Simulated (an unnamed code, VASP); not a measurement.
## Na: VASP beside the unnamed code

```xyz
2
Lattice="0.0000 3.0692 3.0692 3.0692 0.0000 3.0692 3.0692 3.0692 0.0000" Properties=species:S:1:pos:R:3 pbc="T T T"
Na   -0.7673   -0.7673   -0.7673
Na    0.7673    0.7673    0.7673
```

Change from the starting cell: volume scaled by 0.6, LAPW.

Alike in both runs: task single point; functional LDA; k mesh 10 × 10 × 10; occupations fermi-dirac, width 0.08 eV; no spin polarisation.

```csv
,VASP,unnamed code
version,VASP 6.6.1,unnamed code
potentials or method,"VASP PAW LDA potentials, release 64 (Na_pv), cutoff 520 eV","all-electron LAPW, scalar-relativistic"
```

```tsv
	VASP	unnamed code	unnamed code less VASP
pressure (GPa)	4.4	4.4	+0.02
```

LDA's correlation is that of Perdew and Zunger in VASP and of Perdew and Wang (1992) in the unnamed code. The unnamed code ran all-electron here, and VASP with PAW potentials.

Time and hardware:

- unnamed code: 7.4 s of wall time on 1 thread of an Arm Neoverse V1, started by `dft run input.yaml --threads 1 --pin off --max-ram 2048MiB --backend cpu --events-out ev --progress --plain --runs-dir out`.

Each time is that of a single run on a host shared with other jobs, which can slow it. A time includes anything else that the run computed. The unnamed code was a development build. These times show the scale of the cost.
